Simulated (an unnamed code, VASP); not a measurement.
# ZnO: VASP beside the unnamed code

```
Zn O
1.0
     3.25000    0.00000    0.00000
    -1.62500    2.81458    0.00000
     0.00000    0.00000    5.20700
Zn O
2 2
Direct
  0.33333 0.66667 0.00048
  0.66667 0.33333 0.50048
  0.33333 0.66667 0.38152
  0.66667 0.33333 0.88152
```

Alike in both runs: functional PBE; k mesh 8 × 8 × 5; occupations gaussian, width 0.05 eV; no spin polarisation.

The unnamed code relaxed the structure, and its values are those at the end. VASP's run is a single point on that final structure, the one shown.

|  | VASP | unnamed code |
| --- | --- | --- |
| version | VASP 6.6.1 | unnamed code |
| potentials or method | VASP PAW PBE potentials, release 64 (Zn, O_h) | scalar-relativistic, plane waves, PAW |
| plane-wave cutoff (eV) | 1340 | 420 |
| valence electrons in the cell | 36 | 36 |

The unnamed code gave:

| Item | Value |
| --- | --- |
| pressure (GPa) | 4.8 |

Problem. Which values does VASP return?

Solution. Pressure (GPa): 5.7.

The unnamed code's warnings: stress scf threshold loose.

How long it took:

|  | VASP | unnamed code |
| --- | --- | --- |
| wall time | not given | 2.1 s |
| run on | 1 core | 8 threads |
| processor | Intel Xeon Platinum 8375C (Ice Lake) | Arm Neoverse V1 |
| launch command | `mpirun -np 1 vasp_std > vasp.out` | `dft run input.yaml --threads 8 --pin off --max-ram 16384MiB --backend cpu --events-out ev --progress --plain --runs-dir out` |

Each run was timed once on a shared host, so it is rough. The unnamed code's time covers its whole relaxation, of 4 steps. The unnamed code was a development build. These times show the scale of the cost.
